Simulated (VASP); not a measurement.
# Zn3SnO (Pm-3m) in VASP: elastic constants with PBE

Aim: the elastic constants of Zn3SnO with PBE.

Everything below comes from runs of VASP 6.6.1. Logs are shortened: lines on timing, memory, paths and dates and some standing lists are left out, and cuts for length are marked.

## 1. The cell of the first run

The structure is cubic, space group Pm-3m (No. 221). The conventional cell has a = 4.362 Å, b = 4.362 Å, c = 4.362 Å, α = 90.00°, β = 90.00°, γ = 90.00°. Within 4.1 Å of Sn (site symmetry m-3m) lie 12 Zn at 3.08 Å and 8 O at 3.78 Å. O (site symmetry m-3m) has 6 Zn at 2.18 Å within 2.9 Å. Zn (site symmetry 4/mmm) has 2 O at 2.18 Å within 2.9 Å.

## 2. Elastic constants, PBE

Contents of INCAR:

```
SYSTEM = Zn3SnO
PREC     = Accurate       ! precision mode
ENCUT    = 600            ! plane-wave cutoff, eV
EDIFF    = 1E-8           ! SCF threshold, eV
ISMEAR   = -1             ! smearing method
SIGMA    = 0.15           ! smearing width, eV
LREAL    = .False.        ! projectors in reciprocal space
LASPH    = .True.         ! aspherical terms in the spheres
NELM     = 120            ! most SCF steps
ALGO     = Normal         ! electronic algorithm
ISIF     = 3              ! what is computed and relaxed
LWAVE    = .False.        ! write WAVECAR
LCHARG   = .False.        ! write CHGCAR
GGA      = PE             ! functional
IBRION   = 6              ! ionic algorithm
NFREE    = 2            
POTIM    = 0.015          ! step
NSW      = 1              ! ionic steps
GGA_COMPAT= .False.      
KPAR     = 4
```

Contents of KPOINTS:

```
Automatic mesh
0
Gamma
  8 8 8
  0 0 0
```

Contents of POSCAR:

```
Zn3SnO
1.0
    4.3617000000      0.0000000000      0.0000000000
    0.0000000000      4.3617000000      0.0000000000
    0.0000000000      0.0000000000      4.3617000000
Sn O Zn
1 1 3
Direct
    0.0000000000      0.0000000000      0.0000000000
    0.5000000000      0.5000000000      0.5000000000
    0.5000000000      0.5000000000      0.0000000000
    0.5000000000      0.0000000000      0.5000000000
    0.0000000000      0.5000000000      0.5000000000
```

Potentials or basis: VASP PAW PBE potentials, release 64 (Sn_d, O, Zn).

Started as:

```bash
cat potpaw_PBE.64/Sn_d/POTCAR potpaw_PBE.64/O/POTCAR potpaw_PBE.64/Zn/POTCAR > POTCAR
mpirun -np 4 vasp_std > vasp.out
```

OUTCAR:

```text
SYSTEM = Zn3SnO
   PREC = Accurate
   ENCUT = 600
   EDIFF = 1E-8
   ISMEAR = -1
   LREAL = .False.
   LASPH = .True.
   NELM = 120
   ISIF = 3
   GGA = PE
   IBRION = 6
   NFREE = 2
   POTIM = 0.015
   NSW = 1

 ion  position               nearest neighbor table
   1  0.000  0.000  0.000-   3 3.08   4 3.08   5 3.08   4 3.08   5 3.08   3 3.08   5 3.08   5 3.08
                             3 3.08   4 3.08   4 3.08   3 3.08
   2  0.500  0.500  0.500-   3 2.18   4 2.18   5 2.18   3 2.18   4 2.18   5 2.18
   3  0.500  0.500  0.000-   2 2.18   2 2.18   1 3.08   1 3.08   1 3.08   1 3.08
   4  0.500  0.000  0.500-   2 2.18   2 2.18   1 3.08   1 3.08   1 3.08   1 3.08
   5  0.000  0.500  0.500-   2 2.18   2 2.18   1 3.08   1 3.08   1 3.08   1 3.08

  LATTYP: Found a simple cubic cell.
 ALAT       =     4.3617000000

  Lattice vectors:

 A1 = (   4.3617000000,   0.0000000000,   0.0000000000)
 A2 = (   0.0000000000,   4.3617000000,   0.0000000000)
 A3 = (   0.0000000000,   0.0000000000,   4.3617000000)

Analysis of symmetry for initial positions (statically):
=====================================================================
 Subroutine PRICEL returns:
 Original cell was already a primitive cell.

 Routine SETGRP: Setting up the symmetry group for a
 simple cubic supercell.

 Subroutine GETGRP returns: Found 48 space group operations
 (whereof 48 operations were pure point group operations)
 out of a pool of 48 trial point group operations.

The static configuration has the point symmetry O_h .

Analysis of symmetry for dynamics (positions and initial velocities):
=====================================================================
 Subroutine PRICEL returns:
 Original cell was already a primitive cell.

 Routine SETGRP: Setting up the symmetry group for a
 simple cubic supercell.

 Subroutine GETGRP returns: Found 48 space group operations
 (whereof 48 operations were pure point group operations)
 out of a pool of 48 trial point group operations.

The dynamic configuration has the point symmetry O_h .

 Subroutine INISYM returns: Found 48 space group operations
 (whereof 48 operations are pure point group operations),
 and found     1 'primitive' translations

----------------------------------------------------------------------------------------

                                     Primitive cell

  volume of cell :      82.9788

  direct lattice vectors                    reciprocal lattice vectors
     4.361700000  0.000000000  0.000000000     0.229268405  0.000000000  0.000000000
     0.000000000  4.361700000  0.000000000     0.000000000  0.229268405  0.000000000
     0.000000000  0.000000000  4.361700000     0.000000000  0.000000000  0.229268405

  length of vectors
     4.361700000  4.361700000  4.361700000     0.229268405  0.229268405  0.229268405

  position of ions in fractional coordinates (direct lattice)
     0.000000000  0.000000000  0.000000000
     0.500000000  0.500000000  0.500000000
     0.500000000  0.500000000  0.000000000
     0.500000000  0.000000000  0.500000000
     0.000000000  0.500000000  0.500000000

  ion indices of the primitive-cell ions
   primitive index   ion index
                 1           1
                 2           2
                 3           3
                 4           4
                 5           5

----------------------------------------------------------------------------------------

 KPOINTS: Automatic mesh
[... 115 lines left out ...]
  free energy    TOTEN  =       -12.82309125 eV

  energy without entropy =      -12.66212942  energy(sigma->0) =      -12.74261033

------------------------ aborting loop because EDIFF is reached ----------------------------------------

  FORCE on cell =-STRESS in cart. coord.  units (eV):
  Direction    XX          YY          ZZ          XY          YZ          ZX
  --------------------------------------------------------------------------------------
  -------------------------------------------------------------------------------------
  Total       -0.2416276     -0.2416276     -0.2416276     -0.0000000     -0.0000000     -0.0000000
  in kB       -4.6654087     -4.6654087     -4.6654087     -0.0000000     -0.0000000     -0.0000000
  external PRESSURE =      -4.6654087 kB  Pullay stress =       0.0000000 kB
[... 98 lines left out ...]
  FREE ENERGIE OF THE ION-ELECTRON SYSTEM (eV)
  ---------------------------------------------------
  free  energy   TOTEN  =       -12.8236935829 eV

  energy  without entropy=      -12.6671163542  energy(sigma->0) =      -12.74540497

[... ionic steps 4 to 18 ...]

--------------------------------------- Ionic step       19  -------------------------------------------

 number of electron      55.9999967 magnetization

------------------------ aborting loop because EDIFF is reached ----------------------------------------
[... 73 lines left out ...]
--------------------------------------- Ionic step       21  -------------------------------------------

 number of electron      55.9999967 magnetization

 Free energy of the ion-electron system (eV)
  ---------------------------------------------------
  ext. energy  EPLUGINS =         0.00000000
  ---------------------------------------------------
  free energy    TOTEN  =       -12.82259226 eV

  energy without entropy =      -12.66162878  energy(sigma->0) =      -12.74211052

 E-fermi :   4.7287     XC(G=0): -10.9912

 val. band max:        4.7160449235   @ k =   0.0000   0.1250   0.1250
 cond. band min:       4.7574580474   @ k =   0.5000   0.3750   0.1250
 fundamental gap:      0.0414131239
 Fermi energy:         4.7287094646

 k-point     1 :       0.0000    0.0000    0.0000
  band No.  band energies     occupation
      1     -16.4399      2.00000
      2     -16.4399      2.00000
      3     -16.4381      2.00000
      4     -16.4381      2.00000
      5     -16.4381      2.00000
      6     -14.6872      2.00000
[... 853 lines left out ...]
     32       8.6516      0.00000
     33       9.8867      0.00000

 [... further k-points ...]
[... 5 lines left out ...]
  --------------------------------------------------------------------------------------
  -------------------------------------------------------------------------------------
  Total       -0.2385984     -0.2385984     -0.2330608      0.0000000      0.0000000      0.0000000
  in kB       -4.6069211     -4.6069211     -4.4999995      0.0000000      0.0000000      0.0000000
  external PRESSURE =      -4.5712806 kB  Pullay stress =       0.0000000 kB
[... 20 lines left out ...]
  FREE ENERGIE OF THE ION-ELECTRON SYSTEM (eV)
  ---------------------------------------------------
  free  energy   TOTEN  =       -12.8225922586 eV

  energy  without entropy=      -12.6616287772  energy(sigma->0) =      -12.74211052

 INTERNAL STRAIN TENSORS FROM STRAINED CELLS
 ============================================

 INTERNAL STRAIN TENSOR FOR ION    1 for displacements in x,y,z  (eV/Angst):
          X           Y           Z          XY          YZ          ZX
  --------------------------------------------------------------------------------
  x     0.00000     0.00000     0.00000     0.00000     0.00000     0.00000
  y     0.00000     0.00000     0.00000     0.00000     0.00000     0.00000
  z     0.00000     0.00000     0.00000     0.00000     0.00000     0.00000

 INTERNAL STRAIN TENSORS FROM DISPLACED ATOMS
 ============================================

 INTERNAL STRAIN TENSOR FOR ION    1 for displacements in x,y,z  (eV/Angst):
          X           Y           Z          XY          YZ          ZX
  --------------------------------------------------------------------------------
  x     0.00000     0.00000     0.00000     0.00000     0.00000     0.00000
  y     0.00000     0.00000     0.00000     0.00000     0.00000     0.00000
  z     0.00000     0.00000     0.00000     0.00000     0.00000     0.00000

 INTERNAL STRAIN TENSOR FOR ION    5 for displacements in x,y,z  (eV/Angst):
          X           Y           Z          XY          YZ          ZX
  --------------------------------------------------------------------------------
  x     0.00000     0.00000     0.00000     0.00000     0.00000     0.00000
  y     0.00000     0.00000     0.00000     0.00000     0.00000     0.00000
  z     0.00000     0.00000     0.00000     0.00000     0.00000     0.00000

 Eigenvectors and eigenvalues of the dynamical matrix
 ----------------------------------------------------

   1 f  =    6.314536 THz    39.675402 2PiTHz  210.630261 cm-1    26.114812 meV
             X         Y         Z           dx          dy          dz
      0.000000  0.000000  0.000000    -0.140803    0.000041   -0.000000
      2.180850  2.180850  2.180850     0.652633   -0.000188   -0.000000
      2.180850  2.180850  0.000000     0.257094   -0.000074   -0.000000
      2.180850  0.000000  2.180850     0.257094    0.000188    0.000000
      0.000000  2.180850  2.180850    -0.649653   -0.000074   -0.000000
[... 105 lines left out ...]
  15 f/i=    3.929343 THz    24.688789 2PiTHz  131.068770 cm-1    16.250449 meV
             X         Y         Z           dx          dy          dz
      0.000000  0.000000  0.000000     0.102077   -0.021281   -0.000011
      2.180850  2.180850  2.180850     0.695769   -0.145055   -0.000074
      2.180850  2.180850  0.000000    -0.413206    0.086146   -0.000037
      2.180850  0.000000  2.180850    -0.413206   -0.072925    0.000044
      0.000000  2.180850  2.180850     0.349791    0.086146    0.000044

--------------------------------------------------------------------------------------------------------

 ELASTIC MODULI CONTR FROM IONIC RELAXATION (kBar)
 Direction    XX          YY          ZZ          XY          YZ          ZX
 --------------------------------------------------------------------------------
 XX           0.0000      0.0000      0.0000      0.0000      0.0000      0.0000
 YY           0.0000      0.0000      0.0000      0.0000      0.0000      0.0000
 ZZ           0.0000      0.0000      0.0000      0.0000      0.0000      0.0000
 XY           0.0000      0.0000      0.0000      0.0000      0.0000      0.0000
 YZ           0.0000      0.0000      0.0000      0.0000      0.0000      0.0000
 ZX           0.0000      0.0000      0.0000      0.0000      0.0000      0.0000
 --------------------------------------------------------------------------------

 TOTAL ELASTIC MODULI (kBar)
 Direction    XX          YY          ZZ          XY          YZ          ZX
 --------------------------------------------------------------------------------
 XX         499.2167    819.6823    819.6823      0.0000      0.0000      0.0000
 YY         819.6823    499.2167    819.6823      0.0000      0.0000      0.0000
 ZZ         819.6823    819.6823    499.2167      0.0000     -0.0000      0.0000
 XY           0.0000      0.0000      0.0000   -227.6055      0.0000      0.0000
 YZ           0.0000      0.0000     -0.0000      0.0000   -227.6055      0.0000
 ZX           0.0000      0.0000      0.0000      0.0000      0.0000   -227.6055
 --------------------------------------------------------------------------------
```

It took 12 min on 4 MPI ranks of AMD EPYC 9R45 (Zen 5), shared host; peak memory 0.85 GiB.

Results:

| Property | Result |
| --- | --- |
| Elastic constants C11, C12, C44 | 50, 82, -23 GPa |
| Voigt bulk modulus | 71 GPa |
| Highest phonon frequency at Γ, LO-TO splitting left out | 211 cm⁻¹ |
| Most unstable mode | 131i cm⁻¹ |

Phonon frequencies in cm⁻¹ (negative: imaginary):
```csv
q point,frequencies
"(0.000, 0.000, 0.000)",-131 -131 -131 -60 -60 -60 0 0 0 86 86 86 211 211 211
```

Elastic tensor in Voigt notation (GPa, in the Cartesian axes of the cell as first typed):
```
 50  82  82   0   0   0
 82  50  82   0   0   0
 82  82  50   0   0   0
  0   0   0 -23   0   0
  0   0   0   0 -23   0
  0   0   0   0   0 -23
```

Clamped-ion elastic tensor (GPa):
```
 50  82  82   0   0   0
 82  50  82   0   0   0
 82  82  50   0   0   0
  0   0   0 -23   0   0
  0   0   0   0 -23   0
  0   0   0   0   0 -23
```

Caveat: some modes are imaginary; the elastic tensor has a negative eigenvalue, so either the cell is unstable as it stands or the mesh is too thin; spin-orbit coupling is left out, which moves the levels of the heavy elements.
